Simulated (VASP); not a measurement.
BiC:

```xyz
2
Lattice="0.0000 2.7839 2.7839 2.7839 0.0000 2.7839 2.7839 2.7839 0.0000" Properties=species:S:1:pos:R:3 pbc="T T T"
Bi    0.0000    0.0000    0.0000
C     2.7839    2.7839    2.7839
```

- Program: VASP 6.6.1
- Task: relaxation of cell and atoms
- Functional: r2SCAN
- Dispersion: D3(BJ)
- Potentials or basis: VASP PAW PBE potentials, release 64 (Bi_d, C)
- Cutoff: 660 eV
- k mesh: 6 × 6 × 6
- Occupations: tetrahedron
- Spin: no spin polarisation

At the start: pressure -16.7 GPa; volume 21.58 Å³/atom.

Question: Where does the relaxation end?

Answer: Over 3 steps the energy falls by 352.8 meV/atom and the volume is 16.46 Å³/atom (-23.7 %); space group Fm-3m (No. 225, to 0.1 Å) before and after.

Step by step:
| step | energy change (eV) | largest force (eV/Å) | pressure (GPa) | volume (Å³) |
| --- | --- | --- | --- | --- |
| 1 | 0.0000 | 0.0000 | -16.66 | 43.15 |
| 2 | -0.6351 | 0.0000 | 10.52 | 30.60 |
| 3 | -0.7055 | 0.0000 | -0.05 | 32.91 |

Final structure:
```
Bi C
1.0
     0.00000    2.54355    2.54355
     2.54355    0.00000    2.54355
     2.54355    2.54355    0.00000
Bi C
1 1
Direct
  0.00000 0.00000 0.00000
  0.50000 0.50000 0.50000
```

Caveat: the volume moved by over 15 % at a fixed basis, so the end points are rough; the PAW data sets were made with another functional, which shifts forces and pressure a little; an odd number of electrons without spin polarisation forces a metal; a magnetic or distorted state may lie lower; tetrahedron occupations give inexact forces and stress in metals.

The r2SCAN+D3(BJ) cell relaxation behind this (2 atoms in its input) took 3.8 min of wall time on one MPI rank of Intel Xeon (Emerald Rapids). The command was `mpirun -np 1 vasp_std > vasp.out`. The host was shared with other jobs, which can slow a run.
